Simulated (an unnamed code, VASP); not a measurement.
One calculation of BN, two programs

The input POSCAR:

```
BN
1.0
    2.5439499968      0.0000000000      0.0000000000
   -1.2719749984      2.2031253232      0.0000000000
    0.0000000000      0.0000000000      4.2078153299
B N
2 2
Direct
    0.3333333333      0.6666666667      0.0002034648
    0.6666666667      0.3333333333      0.5002034648
    0.3333333333      0.6666666667      0.3747965352
    0.6666666667      0.3333333333      0.8747965352
```

The input INCAR.step1:

```
SYSTEM = BN
PREC = Accurate ; ENCUT = 1460
ISMEAR = 0 ; SIGMA = 0.01
LREAL = .FALSE. ; LASPH = .TRUE.
NELM = 120 ; NBANDS = 16
GGA = PE ; ALGO = Normal
EDIFF = 1E-5 ; LWAVE = .TRUE.
LCHARG = .FALSE. ; GGA_COMPAT = .FALSE.
```

Contents of INCAR.step2:

```
SYSTEM = BN
PREC = Accurate ; ENCUT = 1460
EDIFF = 1E-6 ; ISMEAR = 0
SIGMA = 0.01 ; LREAL = .FALSE.
LASPH = .TRUE. ; NELM = 120
ALGO = Normal ; ISIF = 2
LWAVE = .FALSE. ; LCHARG = .FALSE.
METAGGA = R2SCAN ; LMIXTAU = .TRUE.
NBANDS = 16 ; ISTART = 1
GGA_COMPAT = .FALSE.
```

KPOINTS

```
Automatic mesh
0
G
  9 9 6
  0 0 0
```

Input for the unnamed code:

```yaml
crystal:
  lattice:
    - [2.5439499968, 0.0, 0.0]
    - [-1.2719749984, 2.2031253232, 0.0]
    - [0.0, 0.0, 4.2078153299]
  atoms:
    - { symbol: B, position: [0.3333333333, 0.6666666667, 0.0002034648] }
    - { symbol: B, position: [0.6666666667, 0.3333333333, 0.5002034648] }
    - { symbol: "N", position: [0.3333333333, 0.6666666667, 0.3747965352] }
    - { symbol: "N", position: [0.6666666667, 0.3333333333, 0.8747965352] }
kpoints:
  mp_grid: { grid: [9, 9, 6] }
hamiltonian:
  xc: r2scan
scf:
  occupations: { method: fixed }
  n_extra_bands: 5
output:
  forces: true
  stress: true
  eigenvalues: true
```

Alike in both runs: task single point; functional r2SCAN; k mesh 9 × 9 × 6; no spin polarisation.

|  | VASP | unnamed code |
| --- | --- | --- |
| version | VASP 6.6.1 | unnamed code |
| potentials or method | VASP PAW PBE potentials, release 64 (B_h, N_h) | plane waves, PAW |
| plane-wave cutoff (eV) | 1460 | 500 |
| occupations | gaussian, width 0.01 eV | fixed |
| valence electrons in the cell | 16 | 16 |

|  | VASP | unnamed code | unnamed code less VASP |
| --- | --- | --- | --- |
| gap on the k mesh at the Fermi level (eV) | 5.74 | 5.75 | +0.017 |
| pressure (GPa) | -0.5 | 0.0 | +0.52 |

VASP's potentials were made for PBE, not for r2SCAN.

Cost of the runs:

|  | unnamed code | VASP |
| --- | --- | --- |
| wall time | 2.1 s | not given |
| run on | 2 threads | 1 core |
| processor | Arm Neoverse V1 | Intel Xeon Platinum 8259CL (Skylake/Cascade Lake) |
| launch command | `dft run input.yaml --threads 2 --pin off --max-ram 2764MiB --backend cpu --events-out ev --progress --plain --runs-dir out` | `mpirun -np 1 vasp_std > vasp.out` |

Each time is that of a single run on a shared host, so it is rough. A time includes anything else that the run computed. The unnamed code was a development build.
